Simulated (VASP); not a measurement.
# Ho2O (P-6m2) in VASP: relaxation of cell and atoms with PBE

Aim: the relaxation of cell and atoms of Ho2O with PBE.

Program: VASP 6.6.1. These are calculated values, not measurements. Logs are shortened: lines on timing, memory, paths and dates and some standing lists are left out, and cuts for length are marked.

## 1. The cell of the first run

The structure is hexagonal, space group P-6m2 (No. 187). The conventional cell has a = 3.540 Å, b = 3.540 Å, c = 5.948 Å, α = 90.00°, β = 90.00°, γ = 120.00°. Within 3.4 Å of Ho (site symmetry 3m) lie 3 O at 2.55 Å and 2 Ho at 2.90 to 3.05 Å. O (site symmetry -6m2) has 6 Ho at 2.55 Å within 3.4 Å.

The cell was built from a structure type or drawn by symmetry, and may not be a known phase.

## 2. Relaxation of cell and atoms, PBE

File INCAR:

```
SYSTEM = Ho2O
PREC = Accurate ; ENCUT = 600
EDIFF = 1E-7 ; ISMEAR = 0
SIGMA = 0.2 ; LREAL = .False.
LASPH = .True. ; NELM = 200
ALGO = Normal ; ISIF = 3
LWAVE = .False. ; LCHARG = .False.
GGA = PE ; IBRION = 2
NSW = 36 ; EDIFFG = -0.08
GGA_COMPAT = .False. ; NELMIN = 4
LMAXMIX = 6
```

File KPOINTS:

```
Automatic mesh
0
Gamma
  6 6 4
  0 0 0
```

File POSCAR:

```
Ho2O
1.0
    3.5403557400      0.0000000000      0.0000000000
   -1.7701778700      3.0660380100      0.0000000000
    0.0000000000      0.0000000000      5.9475345200
Ho O
2 1
Direct
    0.3333333300      0.6666666700      0.7435354300
    0.3333333300      0.6666666700      0.2564645700
    0.0000000000      0.0000000000      0.0000000000
```

Potentials or basis: VASP PAW PBE potentials, release 64 (Ho_3, O), 4f in core.

Started as:

```bash
$ cat potpaw_PBE.64/Ho_3/POTCAR potpaw_PBE.64/O/POTCAR > POTCAR
$ mpirun -np 1 vasp_std > vasp.out
```

OUTCAR:

```text
SYSTEM = Ho2O
   PREC = Accurate
   ENCUT = 600
   EDIFF = 1E-7
   ISMEAR = 0
   LREAL = .False.
   LASPH = .True.
   NELM = 200
   ISIF = 3
   GGA = PE
   IBRION = 2
   NSW = 36
   EDIFFG = -0.08
   NELMIN = 4

 ion  position               nearest neighbor table
   1  0.333  0.667  0.744-   3 2.55   3 2.55   3 2.55   2 2.90   2 3.05
   2  0.333  0.667  0.256-   3 2.55   3 2.55   3 2.55   1 2.90   1 3.05
   3  0.000  0.000  0.000-   1 2.55   2 2.55   1 2.55   2 2.55   1 2.55   2 2.55

  LATTYP: Found a hexagonal cell.
 ALAT       =     3.5403557400
 C/A-ratio  =     1.6799256789

  Lattice vectors:

 A1 = (   3.5403557400,   0.0000000000,   0.0000000000)
 A2 = (  -1.7701778700,   3.0660380100,   0.0000000000)
 A3 = (   0.0000000000,   0.0000000000,   5.9475345200)

Analysis of symmetry for initial positions (statically):
=====================================================================
 Subroutine PRICEL returns:
 Original cell was already a primitive cell.

 Routine SETGRP: Setting up the symmetry group for a
 hexagonal supercell.

 Subroutine GETGRP returns: Found 12 space group operations
 (whereof 12 operations were pure point group operations)
 out of a pool of 24 trial point group operations.

The static configuration has the point symmetry D_3h.

Analysis of symmetry for dynamics (positions and initial velocities):
=====================================================================
 Subroutine PRICEL returns:
 Original cell was already a primitive cell.

 Routine SETGRP: Setting up the symmetry group for a
 hexagonal supercell.

 Subroutine GETGRP returns: Found 12 space group operations
 (whereof 12 operations were pure point group operations)
 out of a pool of 24 trial point group operations.

The dynamic configuration has the point symmetry D_3h.

 Subroutine INISYM returns: Found 12 space group operations
 (whereof 12 operations are pure point group operations),
 and found     1 'primitive' translations

----------------------------------------------------------------------------------------

                                     Primitive cell

  volume of cell :      64.5597

  direct lattice vectors                    reciprocal lattice vectors
     3.540355740  0.000000000  0.000000000     0.282457491  0.163076908  0.000000000
    -1.770177870  3.066038010  0.000000000     0.000000000  0.326153817  0.000000000
     0.000000000  0.000000000  5.947534520     0.000000000  0.000000000  0.168136897

  length of vectors
     3.540355740  3.540355741  5.947534520     0.326153817  0.326153817  0.168136897

  position of ions in fractional coordinates (direct lattice)
     0.333333330  0.666666670  0.743535430
     0.333333330  0.666666670  0.256464570
     0.000000000  0.000000000  0.000000000

  ion indices of the primitive-cell ions
   primitive index   ion index
                 1           1
                 2           2
                 3           3

----------------------------------------------------------------------------------------

 KPOINTS: Automatic mesh

Automatic generation of k-mesh.
 Grid dimensions read from file:
 generate k-points for:    6    6    4

 Generating k-lattice:

  Cartesian coordinates                     Fractional coordinates (reciprocal lattice)
     0.047076249  0.027179485  0.000000000     0.166666667 -0.000000000  0.000000000
     0.000000000  0.054358969  0.000000000     0.000000000  0.166666667  0.000000000
     0.000000000  0.000000000  0.042034224     0.000000000  0.000000000  0.250000000

  Length of vectors
     0.054358970  0.054358969  0.042034224

  Shift w.r.t. Gamma in fractional coordinates (k-lattice)
     0.000000000  0.000000000  0.000000000

 Subroutine IBZKPT returns following result:
 ===========================================

 Found     21 irreducible k-points:

 Following reciprocal coordinates:
            Coordinates               Weight
  0.000000  0.000000  0.000000      1.000000
  0.166667  0.000000  0.000000      6.000000
  0.333333  0.000000  0.000000      6.000000
  0.500000  0.000000  0.000000      3.000000
  0.166667  0.166667  0.000000      6.000000
  0.333333  0.166667  0.000000     12.000000
[... 13 lines left out ...]
  0.333333  0.166667  0.500000     12.000000
  0.333333  0.333333  0.500000      2.000000
   k-points           NKPTS =     21   k-points in BZ     NKDIM =     21   number of bands    NBANDS=     16
   number of dos      NEDOS =    301   number of ions     NIONS =      3
   total plane-waves  NPLWV =  37632
   dimension x,y,z NGX =    28 NGY =   28 NGZ =   48
   dimension x,y,z NGXF=    56 NGYF=   56 NGZF=   96
   ions per type =               2   1
   NGX,Y,Z   is equivalent  to a cutoff of  13.15, 13.15, 13.42 a.u.
   NGXF,Y,Z  is equivalent  to a cutoff of  26.30, 26.30, 26.83 a.u.
 SYSTEM =  Ho2O
   PREC   = accura    normal or accurate (medium, high low for compatibility)
   ISTART =      0    job   : 0-new  1-cont  2-samecut
   ICHARG =      2    charge: 1-file 2-atom 10-const
   ISPIN  =      1    spin polarized calculation?
   LNONCOLLINEAR =      F non collinear calculations
   LSORBIT =      F    spin-orbit coupling
   LASPH  =      T    aspherical Exc in radial PAW
   ENCUT  =  600.0 eV  44.10 Ry    6.64 a.u.   7.07  7.07 11.88*2*pi/ulx,y,z
   NELM   =    200;   NELMIN=  4; NELMDL= -5     # of ELM steps
   EDIFF  = 0.1E-06   stopping-criterion for ELM
   LREAL  =      F    real-space projection
   EDIFFG = -.8E-01   stopping-criterion for IOM
   NSW    =     36    number of steps for IOM
   IBRION =      2    ionic relax: 0-MD 1-quasi-New 2-CG
   NFREE  =      1    steps in history (QN), initial steepest desc. (CG)
   ISIF   =      3    stress and relaxation
   ISYM   =      2    0-nonsym 1-usesym 2-fastsym
   POTIM  = 0.5000    time-step for ionic-motion
   TEBEG  =    0.0;   TEEND  =   0.0 temperature during run
   PSTRESS=    0.0 pullay stress
   NELECT =      24.0000    total number of electrons
   NUPDOWN=      -1.0000    fix difference up-down
   EMIN   =  10.00;   EMAX   =-10.00  energy-range for DOS
   EFERMI =   0.00;   METHOD = LEGACY
   ISMEAR =     0;   SIGMA  =   0.20  broadening in eV -4-tet -1-fermi 0-gaus
   EFERMI_NEDOS =   21; number of points for ismear=-14 and -15
   IALGO  =     38    algorithm
   IMIX   =      4    mixing-type and parameters
     AMIX     =   0.40;   BMIX     =  1.00
     AMIX_MAG =   1.60;   BMIX_MAG =  1.00
  volume/ion in A,a.u.               =      21.52       145.22
  Fermi-wavevector in a.u.,A,eV,Ry     =   1.177131  2.224455 18.852739  1.385637
  Thomas-Fermi vector in A             =   2.313483
   LORBIT       =      0    0 simple, 1 ext, 2 COOP (PROOUT), +10 PAW based schemes
   GGA     = PE    functional components
   LHFCALC =     F    Hartree Fock is set to
   AEXX    =    0.0000 exact exchange contribution
   IVDW    =     0    specifies the selected vdW correction
   LEPSILON=     F    determine dielectric tensor
   LRPA    =     F    only Hartree local field effects (RPA)
 conjugate gradient relaxation of ions
 non-spin polarized calculation
 Gauss-broadening in eV      SIGMA  =   0.20
  energy-cutoff  :      600.00
  volume of cell :       64.56
 maximum number of plane-waves:      2176
   NGX = 15   NGY = 15   NGZ = 23

--------------------------------------- Ionic step        1  -------------------------------------------

 number of electron      23.9999998 magnetization

 Free energy of the ion-electron system (eV)
  ---------------------------------------------------
  ext. energy  EPLUGINS =         0.00000000
  ---------------------------------------------------
  free energy    TOTEN  =       -18.03664076 eV

  energy without entropy =      -17.98693699  energy(sigma->0) =      -18.01178887

------------------------ aborting loop because EDIFF is reached ----------------------------------------

  FORCE on cell =-STRESS in cart. coord.  units (eV):
  Direction    XX          YY          ZZ          XY          YZ          ZX
  --------------------------------------------------------------------------------------
  -------------------------------------------------------------------------------------
  Total       -3.8591949     -3.8591949      0.8851995     -0.0000000      0.0000000      0.0000000
  in kB      -95.7736158    -95.7736159     21.9679904     -0.0000000      0.0000000      0.0000000
  external PRESSURE =     -56.5264138 kB  Pullay stress =       0.0000000 kB

 VOLUME and BASIS-vectors are now :
 -----------------------------------------------------------------------------
  energy-cutoff  :      600.00
  volume of cell :       64.56
      direct lattice vectors                 reciprocal lattice vectors
     3.540355740  0.000000000  0.000000000     0.282457491  0.163076908  0.000000000
    -1.770177870  3.066038010  0.000000000     0.000000000  0.326153817  0.000000000
     0.000000000  0.000000000  5.947534520     0.000000000  0.000000000  0.168136897

 POSITION                                       TOTAL-FORCE (eV/Angst)
 -----------------------------------------------------------------------------------
     -0.00000      2.04403      4.42220        -0.000000     -0.000000      1.141173
     -0.00000      2.04403      1.52533        -0.000000      0.000000     -1.141173
      0.00000      0.00000      0.00000         0.000000     -0.000000      0.000000
 -----------------------------------------------------------------------------------
    total drift:                                0.000004     -0.000002      0.000000

  FREE ENERGIE OF THE ION-ELECTRON SYSTEM (eV)
  ---------------------------------------------------
  free  energy   TOTEN  =       -18.0366407591 eV
[... 128 lines left out ...]
 VOLUME and BASIS-vectors are now :
 -----------------------------------------------------------------------------
  energy-cutoff  :      600.00
  volume of cell :       59.17
      direct lattice vectors                 reciprocal lattice vectors
     3.307956719 -0.000000000  0.000000000     0.302301416  0.174533804  0.000000000
    -1.653978359  2.864774554 -0.000000000     0.000000000  0.349067608  0.000000000
    -0.000000000 -0.000000000  6.244199180     0.000000000  0.000000000  0.160148639

 POSITION                                       TOTAL-FORCE (eV/Angst)
 -----------------------------------------------------------------------------------
     -0.00000      1.90985      4.68830         0.000000      0.000000     -0.014261
     -0.00000      1.90985      1.55590        -0.000000     -0.000000      0.014261
      0.00000     -0.00000      0.00000         0.000000     -0.000000      0.000000
 -----------------------------------------------------------------------------------
    total drift:                                0.000003     -0.000002      0.000000

  FREE ENERGIE OF THE ION-ELECTRON SYSTEM (eV)
  ---------------------------------------------------
  free  energy   TOTEN  =       -18.3854747548 eV

  energy  without entropy=      -18.3367129580  energy(sigma->0) =      -18.36109386

--------------------------------------- Ionic step        6  -------------------------------------------

 number of electron      24.0000003 magnetization

 Free energy of the ion-electron system (eV)
  ---------------------------------------------------
  ext. energy  EPLUGINS =         0.00000000
  ---------------------------------------------------
  free energy    TOTEN  =       -18.38618261 eV

  energy without entropy =      -18.33828444  energy(sigma->0) =      -18.36223353

 E-fermi :   4.3438     XC(G=0): -10.6589

 val. band max:        4.2701953268   @ k =   0.3333   0.1667   0.5000
 cond. band min:       4.3607384498   @ k =   0.1667   0.1667   0.2500
 fundamental gap:      0.0905431229
 Fermi energy:         4.3437619842

 k-point     1 :       0.0000    0.0000    0.0000
  band No.  band energies     occupation
      1     -20.7837      2.00000
      2     -19.5337      2.00000
      3     -19.5293      2.00000
      4     -19.5293      2.00000
      5     -19.4271      2.00000
      6     -19.4271      2.00000
[... 8 lines left out ...]
     15       6.6604      0.00000
     16       6.7387      0.00000

 k-point     2 :       0.1667    0.0000    0.0000
  band No.  band energies     occupation
      1     -20.7074      2.00000
      2     -19.8029      2.00000
      3     -19.6493      2.00000
      4     -19.5823      2.00000
      5     -19.5035      2.00000
      6     -19.4754      2.00000
[... 8 lines left out ...]
     15       6.7478      0.00000
     16       7.0124      0.00000
[... 372 lines left out ...]
 VOLUME and BASIS-vectors are now :
 -----------------------------------------------------------------------------
  energy-cutoff  :      600.00
  volume of cell :       59.83
      direct lattice vectors                 reciprocal lattice vectors
     3.324241929 -0.000000000  0.000000000     0.300820464  0.173678776 -0.000000000
    -1.662120965  2.878877960 -0.000000000     0.000000000  0.347357552 -0.000000000
    -0.000000000  0.000000000  6.252268015    -0.000000000  0.000000000  0.159941960

 POSITION                                       TOTAL-FORCE (eV/Angst)
 -----------------------------------------------------------------------------------
     -0.00000      1.91925      4.69391        -0.000000      0.000000      0.044634
     -0.00000      1.91925      1.55836         0.000000     -0.000000     -0.044634
     -1.66212      2.87888      6.25227         0.000000     -0.000000      0.000000
 -----------------------------------------------------------------------------------
    total drift:                                0.000003     -0.000002      0.000000

  FREE ENERGIE OF THE ION-ELECTRON SYSTEM (eV)
  ---------------------------------------------------
  free  energy   TOTEN  =       -18.3861826118 eV

  energy  without entropy=      -18.3382844412  energy(sigma->0) =      -18.36223353

 reached required accuracy - stopping structural energy minimisation
```

Wall time 1.8 min (1 thread of Intel Xeon Platinum 8488C (Sapphire Rapids), shared host); peak memory 0.21 GiB.

What came out:

| Item | Value |
| --- | --- |
| Free energy | -18.3862 eV |
| Relaxed volume | 19.94 Å³/atom |
| Relaxed cell | a = 3.324 Å, b = 3.324 Å, c = 6.252 Å, α = 90.00°, β = 90.00°, γ = 120.00° |
| Space group after relaxing (to 0.1 Å) | P-6m2 (No. 187) |
| Energy gained by relaxing | 116.5 meV/atom |
| Ionic steps | 6 |
| Pressure after relaxing | -0.3 GPa |
| Largest force after relaxing | 0.045 eV/Å |
| Band gap on the k mesh | zero (bands 12 and 13 overlap by 0.46 eV) |

Forces in eV/Å, atoms in the order of the input:
```
Ho   0.000  0.000  0.045
Ho   0.000  0.000 -0.045
O    0.000  0.000  0.000
```

The path:
```
step  energy change (eV)  largest force (eV/Å)  pressure (GPa)  volume (Å³)
   1              0.0000                1.1412           -5.65        64.56
   2             -0.2985                0.5170            3.41        57.60
   3             -0.3027                0.3597            2.19        58.26
   4             -0.3482                0.0273            0.55        59.29
   5             -0.3488                0.0143            0.68        59.17
   6             -0.3495                0.0446           -0.27        59.83
```

Final structure:
```
Ho O
1.0
     3.32424    0.00000    0.00000
    -1.66212    2.87888    0.00000
     0.00000    0.00000    6.25227
Ho O
2 1
Direct
  0.33333 0.66667 0.75075
  0.33333 0.66667 0.24925
  0.00000 0.00000 0.00000
```

Caveat: spin-orbit coupling is left out, which moves the levels of the heavy elements; the 4f electrons are frozen in the core, so they carry no moment and show no levels; the run has no spin polarisation; the relaxation stopped at a loose force limit of 0.08 eV/Å, so its end isn't a converged minimum. With open d or f shells a metallic result of PBE can be an artefact of self-interaction; +U or a hybrid may open a gap.
